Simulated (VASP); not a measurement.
A run of VASP 6.6.1 is set up as follows.

File INCAR:

```
SYSTEM = Ga10SiO18
  PREC = Accurate
  ENCUT = 520
  EDIFF = 1E-6
  ISMEAR = -1
  SIGMA = 0.01
  LREAL = .False.
  LASPH = .True.
  NELM = 120
  ALGO = Normal
  ISIF = 2
  LWAVE = .False.
  LCHARG = .True.
  GGA = CA
  LELF = .True.
  LVHAR = .True.
  NELECT = 244.0
  NBANDS = 141
  GGA_COMPAT = .False.
```

The input KPOINTS:

```
Automatic mesh
0
Gamma
  1 1 1
  0.25 0.25 0.25
```

POSCAR

```
Ga10SiO18
1.0
    0.0000000000      9.2496621800      0.0000000000
   -1.3977182400      0.0000000000      5.7085775500
    6.2279771500     -1.5416103600      0.0067278600
Si Ga O
1 10 18
Direct
    0.1212602600      0.6865387800      0.6919545700
    0.2268331800      0.3289465200      0.3365452200
    0.2960800900      0.2039855700      0.8249579300
    0.0307285200      0.7992672000      0.1786569200
    0.5506340500      0.3187653100      0.3226255500
    0.6381088500      0.1948867400      0.8082706800
    0.3691358200      0.7875805700      0.1875852600
    0.7721223900      0.6777053000      0.6846510300
    0.8874625300      0.3220675500      0.3130051700
    0.9739157700      0.1954358400      0.8163874500
    0.6927598700      0.7978763300      0.1837655500
    0.1658534700      0.7372680100     -0.0043177400
    0.1620818900      0.2592740900      1.0066199100
    0.2398001400      0.4417733200      0.6618172300
    0.0601282500      0.5842986800      0.3669423900
    0.0543168600      0.1139571300      0.3206028500
    0.2391033100      0.8964343800      0.6761695700
    0.5033285400      0.7540657800      0.0234187000
    0.4961217400      0.2459657300      0.9780700300
    0.6300118100      0.4183013700      0.6429433100
    0.3852778300      0.5378964700      0.3222971100
    0.3841552000      0.1042962800      0.3430164400
    0.6407943900      0.9070013200      0.6367915200
    0.8353748900      0.7435992000      0.0128618400
    0.8371871000      0.2586432100      0.9886316600
    0.9557325800      0.4402831300      0.6585678900
    0.7333807700      0.5605152300      0.3421056600
    0.7261525100      0.1159760300      0.3135389800
    0.9623721000      0.8675118100      0.6889339800
```

Potentials or basis: VASP PAW LDA potentials, release 64 (Si, Ga_d, O).

Run with:

```bash
$ cat potpaw_LDA.64/Si/POTCAR potpaw_LDA.64/Ga_d/POTCAR potpaw_LDA.64/O/POTCAR > POTCAR
$ mpirun -np 1 vasp_std > vasp.out
```

Q: Estimate the largest force.

A: 0.474 eV/Å.

Forces on the atoms (eV/Å):
```
Si   0.007  0.033  0.013
Ga  -0.032  0.046 -0.032
Ga   0.030 -0.081 -0.010
Ga  -0.060 -0.022  0.008
Ga   0.066 -0.019  0.016
Ga  -0.044  0.091  0.022
Ga  -0.057  0.051 -0.037
Ga  -0.041 -0.074  0.023
Ga  -0.032 -0.052 -0.033
Ga   0.131  0.006  0.031
Ga  -0.063 -0.014 -0.002
O    0.080 -0.034  0.051
O   -0.103  0.013 -0.054
O   -0.070 -0.182 -0.125
O    0.040  0.006 -0.023
O   -0.181  0.011  0.058
O    0.181 -0.252  0.155
O    0.461 -0.007  0.110
O   -0.059 -0.015 -0.036
O   -0.074  0.206 -0.119
O   -0.173 -0.019 -0.166
O   -0.244  0.005  0.066
O    0.205  0.242  0.096
O    0.072  0.024  0.045
O   -0.047  0.005 -0.062
O   -0.063  0.004 -0.006
O    0.067  0.015 -0.019
O   -0.173 -0.004  0.049
O    0.175  0.016 -0.021
```

Caveat: the k points lie up to 1.10 Å⁻¹ apart, too coarse for converged energies, forces and pressures; the cell carries a net charge on a neutralising background, which shifts energy and pressure.

Time and hardware: the LDA single point behind this (29 atoms in its input) took 1.9 min of wall time on one MPI rank of Intel Xeon 8259CL. The host was shared with other jobs.
